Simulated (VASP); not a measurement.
# Ga2O3 (C2/m) in VASP: notebook

Aim: see how the results for Ga2O3 move with the level of theory and the settings. Levels: PBEsol, r2SCAN. Tasks: electric field gradients.

Everything below comes from runs of VASP 6.6.1. Logs are shortened: lines on timing, memory, paths and dates and some standing lists are left out, and cuts for length are marked.

## (1) The cell of the first run

It takes space group C2/m (No. 12, monoclinic). Conventional cell: a = 12.214 Å, b = 3.037 Å, c = 5.798 Å, α = 90.00°, β = 103.83°, γ = 90.00°. Within 2.4 Å of Ga (site symmetry m) lie 4 O at 1.84 to 1.87 Å. Within 2.6 Å of Ga (site symmetry m) lie 6 O at 1.94 to 2.07 Å. O (site symmetry m) has 3 Ga at 1.84 to 1.95 Å within 2.4 Å. O (site symmetry m) has 4 Ga at 1.87 to 2.07 Å within 2.5 Å. O (site symmetry m) has 3 Ga at 1.84 to 1.94 Å within 2.4 Å.

## (2) Electric field gradients, PBEsol

Contents of INCAR:

```
PREC = Accurate ; ENCUT = 520
EDIFF = 1E-8 ; ISMEAR = -1
SIGMA = 0.02 ; LREAL = False
LASPH = True ; NELM = 60
ALGO = Normal ; ISIF = 2
LWAVE = False ; LCHARG = False
GGA = PS ; LEFG = True
NBANDS = 55 ; KPAR = 4
```

Contents of KPOINTS:

```
regular mesh
0
Gamma
  10 10 6
```

Contents of POSCAR:

```
Ga2O3
1.0
    6.1070000000     -1.5185500000      0.0000000000
    6.1070000000      1.5185500000      0.0000000000
   -1.3859888959      0.0000000000      5.6300087380
Ga O
4 6
Direct
    0.0911833854      0.0911833854      0.7953103732
    0.9088166146      0.9088166146      0.2046896268
    0.6595088908      0.6595088908      0.3127354657
    0.3404911092      0.3404911092      0.6872645343
    0.1689536157      0.1689536157      0.1084335272
    0.8310463843      0.8310463843      0.8915664728
    0.1722026499      0.1722026499      0.5603133890
    0.8277973501      0.8277973501      0.4396866110
    0.4967068351      0.4967068351      0.2537038787
    0.5032931649      0.5032931649      0.7462961213
```

Potentials or basis: VASP PAW PBE potentials, release 64 (Ga_d, O).

Command:

```sh
cat potpaw_PBE.64/Ga_d/POTCAR potpaw_PBE.64/O/POTCAR > POTCAR
mpirun -np 4 vasp_std > vasp.out
```

OUTCAR:

```text
PREC = Accurate
   ENCUT = 520
   EDIFF = 1E-8
   ISMEAR = -1
   LREAL = False
   LASPH = True
   NELM = 60
   ISIF = 2
   GGA = PS

 ion  position               nearest neighbor table
   1  0.091  0.091  0.795-   5 1.84  10 1.84  10 1.84   7 1.87
   2  0.909  0.909  0.205-   6 1.84   9 1.84   9 1.84   8 1.87
   3  0.660  0.660  0.313-   9 1.94   5 1.95   5 1.95   8 2.01   7 2.07   7 2.07
   4  0.340  0.340  0.687-  10 1.94   6 1.95   6 1.95   7 2.01   8 2.07   8 2.07
   5  0.169  0.169  0.108-   1 1.84   3 1.95   3 1.95
   6  0.831  0.831  0.892-   2 1.84   4 1.95   4 1.95
   7  0.172  0.172  0.560-   1 1.87   4 2.01   3 2.07   3 2.07
   8  0.828  0.828  0.440-   2 1.87   3 2.01   4 2.07   4 2.07
   9  0.497  0.497  0.254-   2 1.84   2 1.84   3 1.94
  10  0.503  0.503  0.746-   1 1.84   1 1.84   4 1.94

  LATTYP: Found a base centered monoclinic cell.
 ALAT       =    12.2140000000
 B/A-ratio  =     0.2486572785
 C/A-ratio  =     0.4747093499
 COS(beta)  =    -0.2390419096

  Lattice vectors:

 A1 = (   6.1070000000,  -1.5185500000,   0.0000000000)
 A2 = (   6.1070000000,   1.5185500000,   0.0000000000)
 A3 = (  -1.3859888959,   0.0000000000,   5.6300087380)

Analysis of symmetry for initial positions (statically):
=====================================================================
 Subroutine PRICEL returns:
 Original cell was already a primitive cell.

 Routine SETGRP: Setting up the symmetry group for a
 base centered monoclinic supercell.

 Subroutine GETGRP returns: Found  4 space group operations
 (whereof  4 operations were pure point group operations)
 out of a pool of  4 trial point group operations.

The static configuration has the point symmetry C_2h.

Analysis of symmetry for dynamics (positions and initial velocities):
=====================================================================
 Subroutine PRICEL returns:
 Original cell was already a primitive cell.

 Routine SETGRP: Setting up the symmetry group for a
 base centered monoclinic supercell.

 Subroutine GETGRP returns: Found  4 space group operations
 (whereof  4 operations were pure point group operations)
 out of a pool of  4 trial point group operations.

The dynamic configuration has the point symmetry C_2h.

[... 1568 lines left out ...]
  Total        0.9765798      1.1556445      1.1537564      0.0000000      0.0000000      0.0757397
  in kB       14.9838092     17.7312264     17.7022568      0.0000000      0.0000000      1.1620853
  external PRESSURE =      16.8057641 kB  Pullay stress =       0.0000000 kB

 VOLUME and BASIS-vectors are now :
 -----------------------------------------------------------------------------
  energy-cutoff  :      520.00
  volume of cell :      104.42
      direct lattice vectors                 reciprocal lattice vectors
     6.107000000 -1.518550000  0.000000000     0.081873260 -0.329261467  0.020155462
     6.107000000  1.518550000  0.000000000     0.081873260  0.329261467  0.020155462
    -1.385988896  0.000000000  5.630008738     0.000000000  0.000000000  0.177619618

 POSITION                                       TOTAL-FORCE (eV/Angst)
 -----------------------------------------------------------------------------------
      0.01142      0.00000      4.47760        -0.041090      0.000000      0.005053
     10.81659      0.00000      1.15240         0.041090      0.000000     -0.005053
      7.62179      0.00000      1.76070        -0.026339      0.000000     -0.007653
      3.20622      0.00000      3.86931         0.026339      0.000000      0.007653
      1.91331      0.00000      0.61048        -0.106634      0.000000      0.018656
      8.91470      0.00000      5.01953         0.106634      0.000000     -0.018656
      1.32670      0.00000      3.15457         0.034245      0.000000     -0.007412
      9.50132      0.00000      2.47544        -0.034245      0.000000      0.007412
      5.71515      0.00000      1.42836        -0.053913      0.000000     -0.018758
      5.11286      0.00000      4.20165         0.053913      0.000000      0.018758
 -----------------------------------------------------------------------------------
    total drift:                                0.000000      0.000000     -0.000000

  FREE ENERGIE OF THE ION-ELECTRON SYSTEM (eV)
  ---------------------------------------------------
  free  energy   TOTEN  =       -63.8808889690 eV

  energy  without entropy=      -63.8808889690  energy(sigma->0) =      -63.88088897

 Electric field gradients (V/A^2)
---------------------------------------------------------------------
 ion       V_xx      V_yy      V_zz      V_xy      V_xz      V_yz
---------------------------------------------------------------------
   1      31.328    -0.506   -30.822    -0.000     6.122    -0.000
   2      31.328    -0.506   -30.822    -0.000     6.122     0.000
   3      -8.612   -13.391    22.003    -0.000    -8.569     0.000
   4      -8.612   -13.391    22.003    -0.000    -8.569    -0.000
   5     -80.973    23.573    57.401     0.000     8.526     0.000
   6     -80.973    23.573    57.401     0.000     8.526    -0.000
   7       5.731   -20.596    14.865     0.000   -29.820    -0.000
   8       5.731   -20.596    14.865    -0.000   -29.820     0.000
   9      50.124    51.913  -102.037    -0.000    36.528    -0.000
  10      50.124    51.913  -102.037    -0.000    36.528     0.000
---------------------------------------------------------------------

 Electric field gradients after diagonalization (V/A^2)
 (convention: |V_zz| > |V_xx| > |V_yy|)
----------------------------------------------------------------------
 ion       V_xx      V_yy      V_zz     asymmetry (V_yy - V_xx)/ V_zz
----------------------------------------------------------------------
   1     -31.419    -0.506    31.925       0.968
   2     -31.419    -0.506    31.925       0.968
   3     -13.391   -10.847    24.238       0.105
   4     -13.391   -10.847    24.238       0.105
   5      57.924    23.573   -81.497       0.422
   6      57.924    23.573   -81.497       0.422
   7     -20.596   -19.869    40.465       0.018
   8     -20.596   -19.869    40.465       0.018
   9      58.439    51.913  -110.351       0.059
  10      58.439    51.913  -110.351       0.059
----------------------------------------------------------------------

           NMR quadrupolar parameters

 Cq : quadrupolar parameter    Cq=e*Q*V_zz/h
 eta: asymmetry parameters     (V_yy - V_xx)/ V_zz
 Q  : nuclear electric quadrupole moment in mb (millibarn)
----------------------------------------------------------------------
 ion       Cq(MHz)       eta       Q (mb)
----------------------------------------------------------------------
   1       0.077       0.968       1.000
   2       0.077       0.968       1.000
   3       0.059       0.105       1.000
   4       0.059       0.105       1.000
   5      -0.197       0.422       1.000
   6      -0.197       0.422       1.000
   7       0.098       0.018       1.000
   8       0.098       0.018       1.000
   9      -0.267       0.059       1.000
  10      -0.267       0.059       1.000
----------------------------------------------------------------------
```

stdout:

```text
POSCAR found type information on POSCAR GaO
 POSCAR found :  2 types and      10 ions
 scaLAPACK will be used
 -----------------------------------------------------------------------------
|                                                                             |
|                                                                             |
|     You enforced a specific xc type in the INCAR file but a different       |
|     I HOPE YOU KNOW WHAT YOU ARE DOING!                                     |
|                                                                             |
 -----------------------------------------------------------------------------

 LDA part: xc-table for (Slater+PW92), standard interpolation
 POSCAR, INCAR and KPOINTS ok, starting setup
 FFT: planning ... GRIDC
 FFT: planning ... GRID_SOFT
 FFT: planning ... GRID
 WAVECAR not read
 entering main loop
ion   1

ion   2

ion   3

ion   4

ion   5

ion   6

ion   7

ion   8

ion   9

ion  10
```

It took 5.2 min on 4 MPI ranks of Intel Xeon 6975P-C (Granite Rapids), shared host; peak memory 0.81 GiB.

What came out:

```yaml
Free_energy: -63.8809 eV
Pressure: 1.7 GPa
Largest_force: 0.108 eV/Å
Band_gap_on_the_k_mesh: 2.28 eV (least direct gap 2.31 eV)
Largest_electric_field_gradient_by_atom: Ga +31.9, +24.2 (each value once); O -81.5, +40.5, -110.4 (each value once) V/Å²
```

Forces in eV/Å, atoms in the order of the input:
```
Ga  -0.041  0.000  0.005
Ga   0.041  0.000 -0.005
Ga  -0.026  0.000 -0.008
Ga   0.026  0.000  0.008
O   -0.107  0.000  0.019
O    0.107  0.000 -0.019
O    0.034  0.000 -0.007
O   -0.034  0.000  0.007
O   -0.054  0.000 -0.019
O    0.054  0.000  0.019
```

Electric field gradients, principal values (V/Å²):
```csv
atom,least,middle,greatest (by size)
1 Ga,-0.506,-31.419,31.925
2 Ga,-0.506,-31.419,31.925
3 Ga,-10.847,-13.391,24.238
4 Ga,-10.847,-13.391,24.238
5 O,23.573,57.924,-81.497
6 O,23.573,57.924,-81.497
7 O,-19.869,-20.596,40.465
8 O,-19.869,-20.596,40.465
9 O,51.913,58.439,-110.351
10 O,51.913,58.439,-110.351
```

Caveat: without QUAD_EFG the Cq values of the log hold for a quadrupole moment of 1 mb, not for the nuclei; the PAW data sets were made with another functional, which shifts forces and pressure a little.

## (3) Electric field gradients, r2SCAN

POSCAR is that of step 2.

Contents of INCAR.step1:

```
SYSTEM = Ga2O3
ALGO     = Normal         ! electronic algorithm
EDIFF    = 1E-4           ! SCF threshold, eV
ENCUT    = 520            ! plane-wave cutoff, eV
GGA      = PE             ! functional
ISMEAR   = -1             ! smearing method
KPAR     = 4            
LASPH    = .True.         ! aspherical terms in the spheres
LCHARG   = .False.        ! write CHGCAR
LREAL    = .False.        ! projectors in reciprocal space
LWAVE    = .True.         ! write WAVECAR
NBANDS   = 55             ! bands
NELM     = 80             ! most SCF steps
PREC     = Accurate       ! precision mode
SIGMA    = 0.02           ! smearing width, eV
```

Contents of INCAR.step2:

```
SYSTEM = Ga2O3
ALGO     = Normal         ! electronic algorithm
EDIFF    = 1E-8           ! SCF threshold, eV
ENCUT    = 520            ! plane-wave cutoff, eV
ISIF     = 2              ! what is computed and relaxed
ISMEAR   = -1             ! smearing method
ISTART   = 1            
KPAR     = 4            
LASPH    = .True.         ! aspherical terms in the spheres
LCHARG   = .False.        ! write CHGCAR
LEFG     = .True.       
LMIXTAU  = .True.       
LREAL    = .False.        ! projectors in reciprocal space
LWAVE    = .False.        ! write WAVECAR
METAGGA  = R2SCAN         ! meta-GGA
NBANDS   = 55             ! bands
NELM     = 80             ! most SCF steps
PREC     = Accurate       ! precision mode
SIGMA    = 0.02           ! smearing width, eV
```

Contents of KPOINTS:

```
k-points
0
Gamma
  10 10 6
  0 0 0
```

Potentials or basis: VASP PAW PBE potentials, release 64 (Ga_d, O).

Command:

```sh
cat potpaw_PBE.64/Ga_d/POTCAR potpaw_PBE.64/O/POTCAR > POTCAR
cp INCAR.step1 INCAR
mpirun -np 4 vasp_std > vasp.out
cp INCAR.step2 INCAR
mpirun -np 4 vasp_std > vasp.out
```

OUTCAR:

```text
SYSTEM = Ga2O3
   EDIFF = 1E-8
   ENCUT = 520
   ISIF = 2
   ISMEAR = -1
   ISTART = 1
   LASPH = .True.
   LREAL = .False.
   METAGGA = R2SCAN
   NELM = 80
   PREC = Accurate

 ion  position               nearest neighbor table
   1  0.091  0.091  0.795-   5 1.84  10 1.84  10 1.84   7 1.87
   2  0.909  0.909  0.205-   6 1.84   9 1.84   9 1.84   8 1.87
   3  0.660  0.660  0.313-   9 1.94   5 1.95   5 1.95   8 2.01   7 2.07   7 2.07
   4  0.340  0.340  0.687-  10 1.94   6 1.95   6 1.95   7 2.01   8 2.07   8 2.07
   5  0.169  0.169  0.108-   1 1.84   3 1.95   3 1.95
   6  0.831  0.831  0.892-   2 1.84   4 1.95   4 1.95
   7  0.172  0.172  0.560-   1 1.87   4 2.01   3 2.07   3 2.07
   8  0.828  0.828  0.440-   2 1.87   3 2.01   4 2.07   4 2.07
   9  0.497  0.497  0.254-   2 1.84   2 1.84   3 1.94
  10  0.503  0.503  0.746-   1 1.84   1 1.84   4 1.94

  LATTYP: Found a base centered monoclinic cell.
 ALAT       =    12.2140000000
 B/A-ratio  =     0.2486572785
 C/A-ratio  =     0.4747093499
 COS(beta)  =    -0.2390419096

  Lattice vectors:

 A1 = (   6.1070000000,  -1.5185500000,   0.0000000000)
 A2 = (   6.1070000000,   1.5185500000,   0.0000000000)
[... 1633 lines left out ...]
---------------------------------------------------------------------
 ion       V_xx      V_yy      V_zz      V_xy      V_xz      V_yz
---------------------------------------------------------------------
   1      31.116    -0.616   -30.500    -0.000     5.636    -0.000
   2      31.116    -0.616   -30.500    -0.000     5.636     0.000
   3      -8.475   -13.628    22.103    -0.000    -8.308     0.000
   4      -8.475   -13.628    22.103    -0.000    -8.308     0.000
   5     -79.962    23.801    56.161     0.000     8.874    -0.000
   6     -79.962    23.801    56.161     0.000     8.874    -0.000
   7       5.237   -19.917    14.680     0.000   -29.575    -0.000
   8       5.237   -19.917    14.680    -0.000   -29.575     0.000
   9      49.625    51.497  -101.122    -0.000    36.134    -0.000
  10      49.625    51.497  -101.122    -0.000    36.134     0.000
---------------------------------------------------------------------

 Electric field gradients after diagonalization (V/A^2)
 (convention: |V_zz| > |V_xx| > |V_yy|)
----------------------------------------------------------------------
 ion       V_xx      V_yy      V_zz     asymmetry (V_yy - V_xx)/ V_zz
----------------------------------------------------------------------
   1     -31.011    -0.616    31.627       0.961
   2     -31.011    -0.616    31.627       0.961
   3     -13.628   -10.587    24.215       0.126
   4     -13.628   -10.587    24.215       0.126
   5      56.737    23.801   -80.538       0.409
   6      56.737    23.801   -80.538       0.409
   7     -19.991   -19.917    39.908       0.002
   8     -19.991   -19.917    39.908       0.002
   9      57.839    51.497  -109.335       0.058
  10      57.839    51.497  -109.335       0.058
----------------------------------------------------------------------

           NMR quadrupolar parameters

 Cq : quadrupolar parameter    Cq=e*Q*V_zz/h
 eta: asymmetry parameters     (V_yy - V_xx)/ V_zz
 Q  : nuclear electric quadrupole moment in mb (millibarn)
----------------------------------------------------------------------
 ion       Cq(MHz)       eta       Q (mb)
----------------------------------------------------------------------
   1       0.076       0.961       1.000
   2       0.076       0.961       1.000
   3       0.059       0.126       1.000
   4       0.059       0.126       1.000
   5      -0.195       0.409       1.000
   6      -0.195       0.409       1.000
   7       0.096       0.002       1.000
   8       0.096       0.002       1.000
   9      -0.264       0.058       1.000
  10      -0.264       0.058       1.000
----------------------------------------------------------------------
```

OUTCAR.step1:

```text
SYSTEM = Ga2O3
   EDIFF = 1E-4
   ENCUT = 520
   GGA = PE
   ISMEAR = -1
   LASPH = .True.
[... 1646 lines left out ...]
      9.50132      0.00000      2.47544         0.010111      0.000000      0.011652
      5.71515      0.00000      1.42836        -0.004080      0.000000      0.005582
      5.11286      0.00000      4.20165         0.004080      0.000000     -0.005582
 -----------------------------------------------------------------------------------
    total drift:                                0.000000      0.000000     -0.000000

  FREE ENERGIE OF THE ION-ELECTRON SYSTEM (eV)
  ---------------------------------------------------
  free  energy   TOTEN  =       -59.5218090024 eV

  energy  without entropy=      -59.5218090024  energy(sigma->0) =      -59.52180900
```

Wall time 22 min (4 MPI ranks of AMD EPYC 9R45 (Zen 5), shared host); peak memory 0.85 GiB.

What came out:

| Quantity | Value |
| --- | --- |
| Free energy | -102.4284 eV |
| Pressure | 1.9 GPa |
| Largest force | 0.175 eV/Å |
| Band gap on the k mesh | 3.02 eV (least direct gap 3.05 eV) |
| Largest electric field gradient by atom | Ga +31.6, +24.2 (each value once); O -80.5, +39.9, -109.3 (each value once) V/Å² |

Forces in eV/Å, atoms in the order of the input:
```
Ga   0.031  0.000 -0.013
Ga  -0.031  0.000  0.013
Ga   0.023  0.000  0.062
Ga  -0.023  0.000 -0.062
O   -0.174  0.000  0.012
O    0.174  0.000 -0.012
O    0.031  0.000 -0.018
O   -0.031  0.000  0.018
O   -0.002  0.000 -0.032
O    0.002  0.000  0.032
```

Stress tensor (GPa, compression positive):
```
1.64 0.00 0.04
0.00 1.81 0.00
0.04 0.00 2.20
```

Electric field gradients, principal values (V/Å²):
| atom | least | middle | greatest (by size) |
| --- | --- | --- | --- |
| 1 Ga | -0.616 | -31.011 | 31.627 |
| 2 Ga | -0.616 | -31.011 | 31.627 |
| 3 Ga | -10.587 | -13.628 | 24.215 |
| 4 Ga | -10.587 | -13.628 | 24.215 |
| 5 O | 23.801 | 56.737 | -80.538 |
| 6 O | 23.801 | 56.737 | -80.538 |
| 7 O | -19.917 | -19.991 | 39.908 |
| 8 O | -19.917 | -19.991 | 39.908 |
| 9 O | 51.497 | 57.839 | -109.335 |
| 10 O | 51.497 | 57.839 | -109.335 |

Caveat: without QUAD_EFG the Cq values of the log hold for a quadrupole moment of 1 mb, not for the nuclei; the PAW data sets were made with another functional, which shifts forces and pressure a little.
